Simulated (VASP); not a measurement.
Here is a VASP 6.6.1 calculation.

The input INCAR:

```
ALGO = Fast
EDIFF = 1E-6
ENCUT = 520
GGA = PS
ISIF = 2
ISMEAR = 0
LASPH = True
LCHARG = False
LREAL = False
LWAVE = False
NBANDS = 12
NELM = 60
PREC = Accurate
SIGMA = 0.15
```

File KPOINTS:

```
k-points
0
Gamma
  22 22 22
```

POSCAR

```
Nb
1.0
    0.0000000000      2.4415891490      1.5870329468
    2.4415891490      0.0000000000      1.5870329468
    2.4415891490      2.4415891490      0.0000000000
Nb
1
Direct
    0.0000000000      0.0000000000      0.0000000000
```

Potentials or basis: VASP PAW PBE potentials, release 64 (Nb_sv).

Run with:

```bash
$ cat potpaw_PBE.64/Nb_sv/POTCAR > POTCAR
$ mpirun -np 1 vasp_std > vasp.out
```

**Question.** Predict the band gap on the k mesh.

**Answer.** Zero (an odd number of electrons rules out a gap without spin polarisation).

**Question.** Estimate the pressure.

**Answer.** -12.0 GPa.

Stress tensor (GPa, compression positive):
```
-14.20   0.00   0.00
  0.00 -14.20   0.00
  0.00   0.00  -7.57
```

Caveat: the stress differs along the axes, from -14 to -8 GPa; the PAW data sets were made with another functional, which shifts forces and pressure a little.

Run time: the PBEsol single point behind this took 2.8 min of wall time on one MPI rank of Intel Xeon Platinum 8488C (Sapphire Rapids). The host was shared with other jobs, which can slow a run.
